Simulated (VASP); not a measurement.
Here is a VASP 6.6.1 calculation.

File INCAR:

```
SYSTEM = MgF2
PREC = Accurate
ENCUT = 840
EDIFF = 1E-6
ISMEAR = 0
SIGMA = 0.15
LREAL = .False.
LASPH = .True.
NELM = 120
ALGO = Normal
ISIF = 2
LWAVE = .False.
LCHARG = .False.
GGA = PE
NBANDS = 19
GGA_COMPAT = .False.
```

File KPOINTS:

```
regular mesh
0
Gamma
  5 5 3
  0 0 0
```

File POSCAR:

```
MgF2
1.0
    2.8777556939      0.0000000000      0.0000000000
    0.0000000000      2.8777556939      0.0000000000
    0.0000000000      0.0000000000      4.5356546304
Mg F
1 2
Direct
    0.0000000000      0.0000000000      0.0000000000
    0.5000000000      0.5000000000      0.0000000000
    0.5000000000      0.5000000000      0.5000000000
```

Potentials or basis: VASP PAW PBE potentials, release 64 (Mg_sv, F).

The run is started by

```sh
$ cat potpaw_PBE.64/Mg_sv/POTCAR potpaw_PBE.64/F/POTCAR > POTCAR
$ mpirun -np 1 vasp_std > vasp.out
```

(1) Predict the pressure.

(2) What does it give for the band gap on the k mesh?

Answers

(1) -0.7 GPa.

(2) 1.18 eV (least direct gap 1.33 eV).

Caveat: the k points lie up to 0.46 Å⁻¹ apart.

Time and hardware: the PBE single point behind this (3 atoms in its input) took 13 s of wall time on one MPI rank of AMD EPYC 7R13 (Zen 3). The host was shared with other jobs, which can slow a run.
